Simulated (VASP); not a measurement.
# TiB (Pm-3m) in VASP: a series of runs, part 2 of 2

VASP 6.6.1. The steps go on from the part before.

### 3 Single point, PBE, non-collinear spin, zero start, spin-orbit coupling

INCAR reads:

```
ALGO = Normal ; EDIFF = 1E-6
ENCUT = 500 ; GGA = PE
GGA_COMPAT = F ; ISIF = 2
ISMEAR = -1 ; LASPH = T
LCHARG = F ; LMAXMIX = 4
LORBIT = 11 ; LORBMOM = T
LREAL = F ; LSORBIT = T
LWAVE = F ; MAGMOM = 0 0 0 0 0 0
NBANDS = 27 ; NELM = 200
PREC = Accurate ; SIGMA = 0.1
```

KPOINTS reads:

```
k-points
0
Gamma
  7 7 7
```

POSCAR reads:

```
TiB
1.0
    2.7341680000      0.0000000000      0.0000000000
    0.0000000000      2.7341680000      0.0000000000
    0.0000000000      0.0000000000      2.7341680000
Ti B
1 1
Direct
    0.5000000000      0.5000000000      0.5000000000
    0.0000000000      0.0000000000      0.0000000000
```

Potentials or basis: VASP PAW PBE potentials, release 64 (Ti_sv, B).

Started as:

```console
> cat potpaw_PBE.64/Ti_sv/POTCAR potpaw_PBE.64/B/POTCAR > POTCAR
> mpirun -np 1 vasp_ncl > vasp.out
```

OUTCAR:

```text
EDIFF = 1E-6
   ENCUT = 500
   GGA = PE
   ISIF = 2
   ISMEAR = -1
   LASPH = T
   LORBIT = 11
   LREAL = F
   LSORBIT = T
   NELM = 200
   PREC = Accurate

 ion  position               nearest neighbor table
   1  0.500  0.500  0.500-   2 2.37   2 2.37   2 2.37   2 2.37   2 2.37   2 2.37   2 2.37   2 2.37

   2  0.000  0.000  0.000-   1 2.37   1 2.37   1 2.37   1 2.37   1 2.37   1 2.37   1 2.37   1 2.37

  LATTYP: Found a simple cubic cell.
 ALAT       =     2.7341680000

  Lattice vectors:

 A1 = (   2.7341680000,   0.0000000000,   0.0000000000)
 A2 = (   0.0000000000,   2.7341680000,   0.0000000000)
 A3 = (   0.0000000000,   0.0000000000,   2.7341680000)

Analysis of symmetry for initial positions (statically):
=====================================================================
 Subroutine PRICEL returns:
 Original cell was already a primitive cell.

 Routine SETGRP: Setting up the symmetry group for a
 simple cubic supercell.

 Subroutine GETGRP returns: Found 48 space group operations
 (whereof 48 operations were pure point group operations)
 out of a pool of 48 trial point group operations.

The static configuration has the point symmetry O_h .

Analysis of symmetry for dynamics (positions and initial velocities):
=====================================================================
 Subroutine PRICEL returns:
 Original cell was already a primitive cell.

 Routine SETGRP: Setting up the symmetry group for a
 simple cubic supercell.

 Subroutine GETGRP returns: Found 48 space group operations
 (whereof 48 operations were pure point group operations)
 out of a pool of 48 trial point group operations.

The dynamic configuration has the point symmetry O_h .

Analysis of structural, dynamic, and magnetic symmetry:
=====================================================================
 Subroutine PRICEL returns:
 Original cell was already a primitive cell.

 Routine SETGRP: Setting up the symmetry group for a
 simple cubic supercell.

 Subroutine GETGRP returns: Found 48 space group operations
 (whereof 48 operations were pure point group operations)
 out of a pool of 48 trial point group operations.

The overall configuration has the point symmetry O_h .

 Subroutine INISYM returns: Found 48 space group operations
 (whereof 48 operations are pure point group operations),
 and found     1 'primitive' translations

----------------------------------------------------------------------------------------

                                     Primitive cell

  volume of cell :      20.4398

  direct lattice vectors                    reciprocal lattice vectors
     2.734168000  0.000000000  0.000000000     0.365741973  0.000000000  0.000000000
     0.000000000  2.734168000  0.000000000     0.000000000  0.365741973  0.000000000
     0.000000000  0.000000000  2.734168000     0.000000000  0.000000000  0.365741973
[... 738 lines left out ...]

------------------------ aborting loop because EDIFF is reached ----------------------------------------

  FORCE on cell =-STRESS in cart. coord.  units (eV):
  Direction    XX          YY          ZZ          XY          YZ          ZX
  --------------------------------------------------------------------------------------
  -------------------------------------------------------------------------------------
  Total        1.5442430      1.5442430      1.5442430     -0.0000000      0.0000000      0.0000000
  in kB      121.0460540    121.0460540    121.0460540     -0.0000000      0.0000000      0.0000000
  external PRESSURE =     121.0460540 kB  Pullay stress =       0.0000000 kB

 VOLUME and BASIS-vectors are now :
 -----------------------------------------------------------------------------
  energy-cutoff  :      500.00
  volume of cell :       20.44
      direct lattice vectors                 reciprocal lattice vectors
     2.734168000  0.000000000  0.000000000     0.365741973  0.000000000  0.000000000
     0.000000000  2.734168000  0.000000000     0.000000000  0.365741973  0.000000000
     0.000000000  0.000000000  2.734168000     0.000000000  0.000000000  0.365741973

 POSITION                                       TOTAL-FORCE (eV/Angst)
 -----------------------------------------------------------------------------------
      1.36708      1.36708      1.36708         0.000000      0.000000      0.000000
      0.00000      0.00000      0.00000         0.000000      0.000000      0.000000
 -----------------------------------------------------------------------------------
    total drift:                               -0.000000      0.000000      0.000000

  FREE ENERGIE OF THE ION-ELECTRON SYSTEM (eV)
  ---------------------------------------------------
  free  energy   TOTEN  =       -14.5458398881 eV

  energy  without entropy=      -14.4608781277  energy(sigma->0) =      -14.50335901

 orbital moment (x)

 # of ion     p       d       tot
 ----------------------------------------
  1         0.000   0.000   0.000
  2         0.000   0.000   0.000
 ----------------------------------------
            0.000   0.000   0.000

 orbital moment (y)

 # of ion     p       d       tot
 ----------------------------------------
  1         0.000  -0.000  -0.000
  2         0.000   0.000   0.000
 ----------------------------------------
            0.000  -0.000  -0.000

 orbital moment (z)

 # of ion     p       d       tot
 ----------------------------------------
  1         0.000   0.000   0.000
  2         0.000   0.000   0.000
 ----------------------------------------
            0.000   0.000   0.000

 Spin-Orbit-Coupling matrix elements

 Ion:    1  E_soc:     -0.0110291
 l=   1
     0.0000000    -0.0017296    -0.0017296
    -0.0017296     0.0000000    -0.0017296
    -0.0017296    -0.0017296     0.0000000
 l=   2
     0.0000000    -0.0000156     0.0000000    -0.0000156    -0.0000929
    -0.0000156     0.0000000    -0.0000697    -0.0000156    -0.0000232
     0.0000000    -0.0000697     0.0000000    -0.0000697     0.0000000
    -0.0000156    -0.0000156    -0.0000697     0.0000000    -0.0000232
    -0.0000929    -0.0000232     0.0000000    -0.0000232     0.0000000
 l=   3
     0.0000000     0.0000000     0.0000000     0.0000000     0.0000000     0.0000000     0.0000000
     0.0000000     0.0000000     0.0000000     0.0000000     0.0000000     0.0000000     0.0000000
     0.0000000     0.0000000     0.0000000     0.0000000     0.0000000     0.0000000     0.0000000
     0.0000000     0.0000000     0.0000000     0.0000000     0.0000000     0.0000000     0.0000000
     0.0000000     0.0000000     0.0000000     0.0000000     0.0000000     0.0000000     0.0000000
     0.0000000     0.0000000     0.0000000     0.0000000     0.0000000     0.0000000     0.0000000
     0.0000000     0.0000000     0.0000000     0.0000000     0.0000000     0.0000000     0.0000000

 Ion:    2  E_soc:     -0.0000096
 l=   1
     0.0000000    -0.0000016    -0.0000016
    -0.0000016     0.0000000    -0.0000016
    -0.0000016    -0.0000016     0.0000000
 l=   2
     0.0000000     0.0000000     0.0000000     0.0000000     0.0000000
     0.0000000     0.0000000     0.0000000     0.0000000     0.0000000
     0.0000000     0.0000000     0.0000000     0.0000000     0.0000000
     0.0000000     0.0000000     0.0000000     0.0000000     0.0000000
     0.0000000     0.0000000     0.0000000     0.0000000     0.0000000
 l=   3
     0.0000000     0.0000000     0.0000000     0.0000000     0.0000000     0.0000000     0.0000000
     0.0000000     0.0000000     0.0000000     0.0000000     0.0000000     0.0000000     0.0000000
     0.0000000     0.0000000     0.0000000     0.0000000     0.0000000     0.0000000     0.0000000
     0.0000000     0.0000000     0.0000000     0.0000000     0.0000000     0.0000000     0.0000000
     0.0000000     0.0000000     0.0000000     0.0000000     0.0000000     0.0000000     0.0000000
     0.0000000     0.0000000     0.0000000     0.0000000     0.0000000     0.0000000     0.0000000
     0.0000000     0.0000000     0.0000000     0.0000000     0.0000000     0.0000000     0.0000000

 total charge

# of ion       s       p       d       tot
------------------------------------------
    1        2.215   6.201   2.115  10.531
    2        0.718   1.035   0.000   1.753
--------------------------------------------------
tot          2.933   7.236   2.115  12.284

 magnetization (x)

# of ion       s       p       d       tot
------------------------------------------
    1        0.000   0.000   0.000   0.000
    2        0.000   0.000   0.000   0.000
--------------------------------------------------
tot          0.000   0.000   0.000   0.000

 magnetization (y)

# of ion       s       p       d       tot
------------------------------------------
    1        0.000  -0.000   0.000   0.000
    2       -0.000   0.000   0.000   0.000
--------------------------------------------------
tot          0.000   0.000   0.000   0.000

 magnetization (z)

# of ion       s       p       d       tot
------------------------------------------
    1        0.000   0.000   0.000   0.000
    2        0.000   0.000   0.000   0.000
--------------------------------------------------
tot          0.000   0.000   0.000   0.000
```

Wall time 21 s (1 thread of Intel Xeon 6975P-C, shared host); peak memory 0.17 GiB.

What came out:

* Free energy: -14.5458 eV
* Pressure: 12.1 GPa
* Net moment: 0.00 μB per cell
* Valence electrons inside the program's atomic spheres: Ti 10.53; B 1.75

Moments on the atoms (μB; x, y, z):
```
Ti  0.00 0.00 0.00
B   0.00 0.00 0.00
```
